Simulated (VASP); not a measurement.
A run of VASP 6.6.1 is set up as follows.

Contents of INCAR:

```
SYSTEM = BaTe
PREC = Accurate ; ENCUT = 520
EDIFF = 1E-6 ; ISMEAR = 0
SIGMA = 0.1 ; LREAL = .False.
LASPH = .True. ; NELM = 100
ALGO = Normal ; ISIF = 2
LWAVE = .False. ; LCHARG = .False.
GGA = PS ; NBANDS = 15
```

KPOINTS

```
regular mesh
0
Gamma
  4 4 4
  0 0 0
```

The input POSCAR:

```
BaTe
1.0
    4.1566648035      0.0000000000      0.0000000000
    0.0000000000      4.1566648035      0.0000000000
    0.0000000000      0.0000000000      4.1566648035
Ba Te
1 1
Direct
    0.0000000000      0.0000000000      0.0000000000
    0.5000000000      0.5000000000      0.5000000000
```

Potentials or basis: VASP PAW PBE potentials, release 64 (Ba_sv, Te).

Launch:

```bash
$ cat potpaw_PBE.64/Ba_sv/POTCAR potpaw_PBE.64/Te/POTCAR > POTCAR
$ mpirun -np 1 vasp_std > vasp.out
```

Problem. What does it give for the band gap on the k mesh?

Solution. 0.49 eV (least direct gap 0.79 eV).

Problem. Estimate the pressure.

Solution. 1.0 GPa.

Caveat: the cell differs from its parent crystal (Sr replaced by Ba, lengths x 1.036, strained); semilocal functionals underestimate gaps, and a narrow one can read as zero; the PAW data sets were made with another functional, which shifts forces and pressure a little; spin-orbit coupling is left out, which moves the levels of the heavy elements. A k mesh can miss the band edges.

Cost: the PBEsol single point behind this (2 atoms in its input) took 7.3 s of wall time on one MPI rank of AMD EPYC 9R45 (Zen 5). The host was shared with other jobs, which can slow a run.
